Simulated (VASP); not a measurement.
Here is a VASP 6.6.1 calculation.

The input INCAR:

```
SYSTEM = CdTe
  PREC = Accurate
  ENCUT = 400
  EDIFF = 1E-6
  ISMEAR = 0
  SIGMA = 0.05
  LREAL = .FALSE.
  LASPH = .TRUE.
  NELM = 120
  ALGO = Normal
  ISIF = 2
  LWAVE = .FALSE.
  LCHARG = .TRUE.
  LDIPOL = .TRUE.
  IDIPOL = 3
  DIPOL = 0.5 0.5 0.360
  GGA = PE
  IVDW = 12
  LELF = .TRUE.
  LVHAR = .TRUE.
  LVACPOTAV = .TRUE.
  NBANDS = 26
  GGA_COMPAT = .FALSE.
  NELMDL = -8
```

KPOINTS

```
regular mesh
0
G
  6 6 1
  0 0 0
```

POSCAR

```
CdTe
1.0
    4.6795460501      0.0000000000      0.0000000000
   -2.3397730250      4.0526057576      0.0000000000
    0.0000000000      0.0000000000     18.5599064158
Cd Te
2 2
Direct
    0.3333333333      0.6666666666      0.2759764074
    0.8888888889      1.4444444444      0.4732001752
    0.6666666667      0.3333333333      0.2424581191
    1.2222222222      1.1111111111      0.4467854128
```

Potentials or basis: VASP PAW PBE potentials, release 64 (Cd, Te).

Command:

```console
$ cat potpaw_PBE.64/Cd/POTCAR potpaw_PBE.64/Te/POTCAR > POTCAR
$ mpirun -np 1 vasp_std > vasp.out
```

**Question.** What does it give for the dispersion energy per atom?

**Answer.** -0.233 eV.

**Question.** Estimate the largest force.

**Answer.** 0.136 eV/Å.

**Question.** What does it give for the band gap on the k mesh?

**Answer.** 0.72 eV.

Forces in eV/Å, atoms in the order of the input:
```
Cd  -0.013 -0.008  0.005
Cd  -0.023 -0.013  0.008
Te   0.118  0.068 -0.009
Te  -0.081 -0.047 -0.005
```

Caveat: the cell differs from its parent crystal (layers slid over each other, then relaxed in part); semilocal functionals underestimate gaps, and a narrow one can read as zero; spin-orbit coupling is left out, which moves the levels of the heavy elements.

The PBE+D3(BJ) single point behind this (4 atoms in its input) needed 5 min of wall time on one MPI rank of Intel Xeon 8481C. The host was shared with other jobs.
